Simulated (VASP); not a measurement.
A run of VASP 6.6.1:

INCAR

```
PREC     = Accurate       # precision mode
ENCUT    = 520            # plane-wave cutoff, eV
EDIFF    = 1E-6           # SCF threshold, eV
ISMEAR   = -1             # smearing method
SIGMA    = 0.1379         # smearing width, eV
LREAL    = Auto         
LASPH    = True           # aspherical terms in the spheres
NELM     = 120            # most SCF steps
ALGO     = Normal         # electronic algorithm
ISIF     = 2              # what is computed and relaxed
LWAVE    = False          # write WAVECAR
LCHARG   = True           # write CHGCAR
GGA      = PE             # functional
LELF     = True           # ELF
LVHAR    = True         
NBANDS   = 78             # bands
ISYM     = -1           
GGA_COMPAT= False
```

File KPOINTS:

```
explicit points
1
Reciprocal
  0.25000000   0.25000000   0.25000000 1
```

POSCAR

```
TaN
1.0
    5.9152850000      0.1408810000      0.0440940000
    0.1408810000      5.6478040000     -0.2198280000
    0.0440940000     -0.2198280000      5.5198490000
Ta N
8 8
Direct
    0.4189025170      0.1932263560      0.1503447786
    0.2471046654      0.2289995137      0.6670930078
    0.6010776103      0.8096003675      0.7476372838
    0.4739458585      0.6706710231      0.2467085786
    0.9477879513      0.3413283290      0.1675164958
    1.0356493728      0.8299391991      0.1642204254
    0.1319739057      0.7075642195      0.6141057790
    0.7354232968      0.2757531941      0.6509778652
   -0.0054536718      0.0840268948      0.4424236856
    0.7832736107      0.5614360958      0.9454955575
    0.8335823106      0.6548935713      0.4105320572
    0.2776020867      0.9234576777      0.8702068241
    0.2294043449      0.5095301602      0.0370980512
    0.7171249179      0.1204829714      0.9600618829
    0.5089180739      1.0195681646      0.4373785219
    0.4531040083      0.5153542088      0.5808282286
```

Potentials or basis: VASP PAW PBE potentials, release 64 (Ta_pv, N).

The run is started by

```bash
$ cat potpaw_PBE.64/Ta_pv/POTCAR potpaw_PBE.64/N/POTCAR > POTCAR
$ mpirun -np 1 vasp_std > vasp.out
```

Hardware: 1 thread of Intel(R) Xeon(R) Platinum 8259CL CPU @ 2.50GHz (Skylake/Cascade Lake), with other jobs on the host.

Problem. Estimate the wall time of this run.

Solution. Run time: 46 s on 1 thread of Intel(R) Xeon(R) Platinum 8259CL CPU @ 2.50GHz (Skylake/Cascade Lake), with other jobs on the host, peak memory 0.28 GiB. Counts: scf iterations 16, k points 1.
